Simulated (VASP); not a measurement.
Set up this calculation in VASP 6.6.1, as the native input.

| Property | Result |
| --- | --- |
| Task | single point |
| Functional | LDA |
| Potentials or basis | VASP PAW LDA potentials, release 64 (Ta_pv, Ag) |
| Cutoff | 500 eV |
| k mesh | 6 × 6 × 6 |
| Occupations | fermi-dirac, width 0.05 eV |
| Spin | no spin polarisation |
| Dipole correction | no |
| Further INCAR settings | ALGO = Normal; EDIFF = 1e-06; NBANDS = 30 |

The structure of TaAg lies in POSCAR:

```
TaAg
1.0
    4.3574008911      0.0000000000      0.0000000000
    0.0000000000      3.8682631268      0.0000000000
    0.0000000000      0.0000000000      3.8682631268
Ta Ag
2 2
Direct
    0.0000000000      0.0000000000      0.0000000000
    0.0000000000      0.5000000000      0.5000000000
    0.5000000000      0.0000000000      0.5000000000
    0.5000000000      0.5000000000      0.0000000000
```

The input as run:

INCAR

```
PREC = Accurate
ENCUT = 500
EDIFF = 1E-6
ISMEAR = -1
SIGMA = 0.05
LREAL = F
LASPH = T
NELM = 120
ALGO = Normal
ISIF = 2
LWAVE = F
LCHARG = F
NBANDS = 30
GGA_COMPAT = F
```

KPOINTS

```
regular mesh
0
Gamma
  6 6 6
```

Potentials or basis: VASP PAW LDA potentials, release 64 (Ta_pv, Ag).

Launch:

```sh
$ cat potpaw_LDA.64/Ta_pv/POTCAR potpaw_LDA.64/Ag/POTCAR > POTCAR
$ mpirun -np 1 vasp_std > vasp.out
```

Results of the run:

```
Pressure               : 1.4 GPa
Band gap on the k mesh : zero (bands 22 and 23 overlap by 1.84 eV)
```

Caveat: spin-orbit coupling is left out, which moves the levels of the heavy elements.

It took 40 s on 1 thread of Intel(R) Xeon(R) Processor (Emerald Rapids) (shared host), peak memory 0.19 GiB.
